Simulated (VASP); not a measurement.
# Na (I4/mmm) in VASP: further runs, part 2 of 2

VASP 6.6.1. The steps go on from the part before.

## Step 4: Electric field gradients, PBE (equal xx and yy strain of +3 %)

Contents of INCAR:

```
SYSTEM = Na
PREC = Accurate
ENCUT = 520
EDIFF = 1E-8
ISMEAR = -1
SIGMA = 0.05
LREAL = .False.
LASPH = .True.
NELM = 60
ALGO = Normal
ISIF = 2
LWAVE = .False.
LCHARG = .False.
GGA = PE
LEFG = .True.
NBANDS = 10
```

Contents of KPOINTS:

```
regular mesh
0
Gamma
  12 12 12
  0 0 0
```

Contents of POSCAR:

```
Na
1.0
   -2.1810250000      2.1810250000      2.1175000000
    2.1810250000     -2.1810250000      2.1175000000
    2.1810250000      2.1810250000     -2.1175000000
Na
1
Direct
    0.0000000000      0.0000000000      0.0000000000
```

Potentials or basis: VASP PAW PBE potentials, release 64 (Na_pv).

Launch:

```
$ cat potpaw_PBE.64/Na_pv/POTCAR > POTCAR
$ mpirun -np 1 vasp_std > vasp.out
```

OUTCAR:

```text
SYSTEM = Na
   PREC = Accurate
   ENCUT = 520
   EDIFF = 1E-8
   ISMEAR = -1
   LREAL = .False.
   LASPH = .True.
   NELM = 60
   ISIF = 2
   GGA = PE

 ion  position               nearest neighbor table
   1  0.000  0.000  0.000-

  LATTYP: Found a body centered tetragonal cell.
 ALAT       =     4.3620500000
 C/A-ratio  =     0.9708737864

  Lattice vectors:

 A1 = (  -2.1810250000,   2.1810250000,   2.1175000000)
 A2 = (   2.1810250000,  -2.1810250000,   2.1175000000)
 A3 = (   2.1810250000,   2.1810250000,  -2.1175000000)

Analysis of symmetry for initial positions (statically):
=====================================================================
 Subroutine PRICEL returns:
 Original cell was already a primitive cell.

 Routine SETGRP: Setting up the symmetry group for a
 body centered tetragonal supercell.

 Subroutine GETGRP returns: Found 16 space group operations
 (whereof 16 operations were pure point group operations)
 out of a pool of 16 trial point group operations.

The static configuration has the point symmetry D_4h.

Analysis of symmetry for dynamics (positions and initial velocities):
=====================================================================
 Subroutine PRICEL returns:
 Original cell was already a primitive cell.

 Routine SETGRP: Setting up the symmetry group for a
 body centered tetragonal supercell.

 Subroutine GETGRP returns: Found 16 space group operations
 (whereof 16 operations were pure point group operations)
 out of a pool of 16 trial point group operations.

The dynamic configuration has the point symmetry D_4h.

 Subroutine INISYM returns: Found 16 space group operations
 (whereof 16 operations are pure point group operations),
[... 158 lines left out ...]
      9      12.4743      0.00000
     10      12.5209      0.00000
[... 287 lines left out ...]
 k-point    24 :      -0.4167    0.1667    0.0000
  band No.  band energies     occupation
      1     -24.8902      2.00000
      2     -24.8783      2.00000
      3     -24.8722      2.00000
      4      -0.8638      2.00000
      5       4.4128      0.00000
      6       5.6051      0.00000
      7       8.3832      0.00000
      8      10.5370      0.00000
      9      12.4524      0.00000
     10      13.4742      0.00000

 [... further k-points ...]

------------------------ aborting loop because EDIFF is reached ----------------------------------------

  FORCE on cell =-STRESS in cart. coord.  units (eV):
  Direction    XX          YY          ZZ          XY          YZ          ZX
  --------------------------------------------------------------------------------------
  -------------------------------------------------------------------------------------
  Total       -0.1370239     -0.1370239     -0.1575847      0.0000000      0.0000000      0.0000000
  in kB       -5.4488150     -5.4488150     -6.2664253      0.0000000      0.0000000      0.0000000
  external PRESSURE =      -5.7213518 kB  Pullay stress =       0.0000000 kB

 VOLUME and BASIS-vectors are now :
 -----------------------------------------------------------------------------
  energy-cutoff  :      520.00
  volume of cell :       40.29
      direct lattice vectors                 reciprocal lattice vectors
    -2.181025000  2.181025000  2.117500000     0.000000000  0.229250009  0.236127509
     2.181025000 -2.181025000  2.117500000     0.229250009  0.000000000  0.236127509
     2.181025000  2.181025000 -2.117500000     0.229250009  0.229250009  0.000000000

 POSITION                                       TOTAL-FORCE (eV/Angst)
 -----------------------------------------------------------------------------------
      0.00000      0.00000      0.00000         0.000000     -0.000000      0.000000
 -----------------------------------------------------------------------------------
    total drift:                               -0.000000     -0.000000     -0.000000

  FREE ENERGIE OF THE ION-ELECTRON SYSTEM (eV)
  ---------------------------------------------------
  free  energy   TOTEN  =        -1.3053621408 eV

  energy  without entropy=       -1.3003022241  energy(sigma->0) =       -1.30283218

 Electric field gradients (V/A^2)
---------------------------------------------------------------------
 ion       V_xx      V_yy      V_zz      V_xy      V_xz      V_yz
---------------------------------------------------------------------
   1      -0.077    -0.077     0.154     0.001     0.001     0.001
---------------------------------------------------------------------

 Electric field gradients after diagonalization (V/A^2)
 (convention: |V_zz| > |V_xx| > |V_yy|)
----------------------------------------------------------------------
 ion       V_xx      V_yy      V_zz     asymmetry (V_yy - V_xx)/ V_zz
----------------------------------------------------------------------
   1      -0.078    -0.076     0.154       0.017
----------------------------------------------------------------------

           NMR quadrupolar parameters

 Cq : quadrupolar parameter    Cq=e*Q*V_zz/h
 eta: asymmetry parameters     (V_yy - V_xx)/ V_zz
 Q  : nuclear electric quadrupole moment in mb (millibarn)
----------------------------------------------------------------------
 ion       Cq(MHz)       eta       Q (mb)
----------------------------------------------------------------------
   1       0.000       0.017       1.000
----------------------------------------------------------------------
```

stdout:

```text
POSCAR found type information on POSCAR Na
 POSCAR found :  1 types and       1 ions
 scaLAPACK will be used
 LDA part: xc-table for (Slater+PW92), standard interpolation
 POSCAR, INCAR and KPOINTS ok, starting setup
 FFT: planning ... GRIDC
 FFT: planning ... GRID_SOFT
 FFT: planning ... GRID
 WAVECAR not read
 entering main loop
ion   1
```

Run time: 37 s. Hardware: 1 thread of Intel Xeon Platinum 8488C (Sapphire Rapids), shared host; peak memory 0.18 GiB.

What came out:

```yaml
Free_energy: -1.3054 eV
Pressure: -0.6 GPa
Band_gap_on_the_k_mesh: zero (an odd number of electrons rules out a gap without spin polarisation)
Largest_electric_field_gradient_by_atom: Na +0.15 V/Å²
```

Stress tensor (GPa, compression positive):
```
-0.54  0.00  0.00
 0.00 -0.54  0.00
 0.00  0.00 -0.63
```

Levels at points of the mesh, in eV from the Fermi level:
```tsv
k point	band 2	band 3	band 4	band 5	band 6	band 7
(0.00, 0.00, 0.00)	-24.94	-24.94	-3.08	10.95	11.38	11.38
(0.50, 0.00, 0.00)	-24.95	-24.94	0.80	1.20	7.78	8.52
(0.50, 0.50, 0.00)	-24.95	-24.94	0.70	1.07	8.14	8.88
(0.50, 0.50, 0.50)	-24.96	-24.96	4.30	4.49	4.49	4.52
```

Caveat: the cell differs from its parent crystal (equal xx and yy strain of +3 %); without QUAD_EFG the Cq values of the log hold for a quadrupole moment of 1 mb, not for the nuclei.
